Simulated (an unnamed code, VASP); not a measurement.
Two plane-wave programs on Y

```
CELL_PARAMETERS angstrom
0.00000 2.99189 2.99189
2.99189 0.00000 2.99189
2.99189 2.99189 0.00000
ATOMIC_POSITIONS crystal
Y 0.87500 0.87500 0.87500
Y 0.12500 0.12500 0.12500
```

Change from the starting cell: volume scaled by 0.6, PAW files.

Alike in both runs: task single point; functional PBE; k mesh 11 × 11 × 11; occupations fermi-dirac, width 0.1 eV; no spin polarisation.

|  | VASP | unnamed code |
| --- | --- | --- |
| version | VASP 6.6.1 | unnamed code |
| potentials or method | VASP PAW PBE potentials, release 64 (Y_sv) | PAW with the unnamed code's default frozen-core files, scalar-relativistic |
| plane-wave cutoff (eV) | 520 | 420 |
| valence electrons in the cell | 22 | 22 |

|  | VASP | unnamed code | unnamed code less VASP |
| --- | --- | --- | --- |
| pressure (GPa) | 10.2 | 10.0 | -0.12 |

The functional is the same, so the differences come from potentials, cutoffs and numerics.

Time and hardware:

- unnamed code: 3.4 s of wall time on 1 thread of an Arm Neoverse V1, started by `dft run input.yaml --threads 1 --pin off --max-ram 2048MiB --backend cpu --events-out ev --progress --plain --runs-dir out`.

Each run was timed once on a shared host, so it is rough. A run may also have computed things that aren't shown. The unnamed code was a development build. These times show the scale of the cost.
